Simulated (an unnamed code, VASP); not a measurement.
# Ba: VASP beside the unnamed code

```xyz
1
Lattice="-2.4450 2.4450 2.4450 2.4450 -2.4450 2.4450 2.4450 2.4450 -2.4450" Properties=species:S:1:pos:R:3 pbc="T T T"
Ba    0.0000    0.0000    0.0000
```

Alike in both runs: task single point; functional BLYP; k mesh 14 × 14 × 14; occupations fermi-dirac, width 0.1 eV; no spin polarisation.

|  | VASP | unnamed code |
| --- | --- | --- |
| version | VASP 6.6.1 | unnamed code |
| potentials or method | VASP PAW PBE potentials, release 64 (Ba_sv) | plane waves (420 eV) with PAW, scalar-relativistic |
| plane-wave cutoff (eV) | 520 | 420 |
| valence electrons in the cell | 10 | 10 |

```tsv
	VASP	unnamed code	unnamed code less VASP
pressure (GPa)	1.4	1.3	-0.08
```

VASP's potentials were made for PBE, not for BLYP.

Spin-orbit coupling is off throughout.
